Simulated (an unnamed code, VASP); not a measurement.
**Two plane-wave programs on BiTe**

The input INCAR:

```
ALGO = Normal ; EDIFF = 1E-6
ENCUT = 500 ; GGA = PE
GGA_COMPAT = False ; ISIF = 2
ISMEAR = 0 ; LASPH = True
LCHARG = False ; LREAL = False
LWAVE = False ; NBANDS = 18
NELM = 120 ; PREC = Accurate
SIGMA = 0.15
```

Contents of KPOINTS:

```
k-points
0
Gamma
  12 12 12
```

POSCAR

```
BiTe
1.0
    0.0000000000      3.2511939987      3.2511939987
    3.2511939987      0.0000000000      3.2511939987
    3.2511939987      3.2511939987      0.0000000000
Bi Te
1 1
Direct
   -0.0101789158      0.0101789158      0.0305179670
    0.5166707985      0.4833292015      0.4500183625
```

Input for the unnamed code:

```yaml
crystal:
  lattice:
    - [0.0, 3.2511939987, 3.2511939987]
    - [3.2511939987, 0.0, 3.2511939987]
    - [3.2511939987, 3.2511939987, 0.0]
  atoms:
    - { symbol: Bi, position: [-0.0101789158, 0.0101789158, 0.030517967] }
    - { symbol: Te, position: [0.5166707985, 0.4833292015, 0.4500183625] }
basis:
  ecutwfc: 420
kpoints:
  mp_grid: { grid: [12, 12, 12] }
hamiltonian:
  xc: pbe
scf:
  occupations: { method: gaussian, width: 0.15 }
output:
  forces: true
  stress: true
  eigenvalues: true
  write_density: true
  write_potential: true
  elf: true
  volumetric_format: npy
```

Change from the starting cell: mode 4 frozen in at -0.217 Å and mode 5 at -0.108 Å (largest displacements).

Alike in both runs: task single point; functional PBE; k mesh 12 × 12 × 12; occupations gaussian, width 0.15 eV; no spin polarisation.

|  | VASP | unnamed code |
| --- | --- | --- |
| version | VASP 6.6.1 | unnamed code |
| potentials or method | VASP PAW PBE potentials, release 64 (Bi_d, Te) | scalar-relativistic, plane waves, PAW |
| plane-wave cutoff (eV) | 500 | 420 |
| valence electrons in the cell | 21 | 31 |

The unnamed code gave:

| Quantity | Value |
| --- | --- |
| gap on the k mesh at the Fermi level (eV) | none |
| pressure (GPa) | 2.6 |
| traceless stress, the component that is largest in VASP (GPa) | 1.59 |
| rms of the force components (eV/Å) | 0.581 |

Q: What did VASP give for the same quantities?

A: gap on the k mesh at the Fermi level (eV): none; pressure (GPa): 2.6; traceless stress, the component that is largest in VASP (GPa): 1.62; rms of the force components (eV/Å): 0.585.

Atom by atom the forces differ by 0.004 eV/Å (rms over components). A gap of «none» marks a metal or a gap that the smearing closes. The functional is the same, so the differences come from potentials, cutoffs and numerics. VASP's potentials hold 21 valence electrons a cell and the unnamed code's 31, so a difference there can come from the potentials and not from the codes.

Neither program's run includes spin-orbit coupling.

Time and hardware:

- unnamed code: 82 s of wall time on 1 thread of an Arm Neoverse V2, started by `dft run input.yaml --threads 1 --pin off --max-ram 2048MiB --backend cpu --events-out ev --progress --plain --runs-dir out`.

Each run was timed once on a shared host, so it is rough. A time includes anything else that the run computed. The unnamed code was a development build.
